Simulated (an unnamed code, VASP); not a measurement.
## Two plane-wave programs on Au

```xyz
2
Lattice="2.9000 0.0000 0.0000 -1.4500 2.5115 0.0000 0.0000 0.0000 4.8800" Properties=species:S:1:pos:R:3 pbc="T T T"
Au    0.0707    1.7450    3.4600
Au    1.4500    0.8372    1.2200
```

Alike in both runs: task single point; functional r2SCAN; k mesh 18 × 18 × 10; occupations gaussian, width 0.15 eV; no spin polarisation.

|  | VASP | unnamed code |
| --- | --- | --- |
| version | VASP 6.6.1 | unnamed code |
| potentials or method | VASP PAW PBE potentials, release 64 (Au) | scalar-relativistic, plane waves, PAW |
| plane-wave cutoff (eV) | 550 | 500 |
| valence electrons in the cell | 22 | 38 |

The unnamed code gave:

| Quantity | Value |
| --- | --- |
| gap on the k mesh at the Fermi level (eV) | none |
| pressure (GPa) | 1.9 |
| traceless stress, the component that is largest in VASP (GPa) | 1.64 |
| rms of the force components (eV/Å) | 0.779 |

Problem. Estimate VASP's values.

Solution. gap on the k mesh at the Fermi level (eV): none; pressure (GPa): 2.2; traceless stress, the component that is largest in VASP (GPa): 1.65; rms of the force components (eV/Å): 0.790.

VASP's potentials were made for PBE, not for r2SCAN. Atom by atom the forces differ by 0.011 eV/Å (rms over components). A gap of «none» marks a metal or a gap that the smearing closes. The functional is the same, so the differences come from potentials, cutoffs and numerics. VASP's potentials hold 22 valence electrons a cell and the unnamed code's 38, so a difference there can come from the potentials and not from the codes.

Neither program's run includes spin-orbit coupling.

Run times:

|  | VASP | unnamed code |
| --- | --- | --- |
| wall time | not given | 49 s |
| run on | 4 cores (one MPI rank each) | 1 thread |
| processor | Intel Xeon 6975P-C (Granite Rapids) | AMD EPYC 9R45 (Zen 5) |
| launch command | `mpirun -np 4 vasp_std > vasp.out` | `dft run input.yaml --threads 1 --pin off --max-ram 2560MiB --backend cpu --events-out ev --progress --plain --runs-dir out` |

Each time is that of a single run on a host shared with other jobs, which can slow it. A run may also have computed things that aren't shown. The unnamed code was a development build.
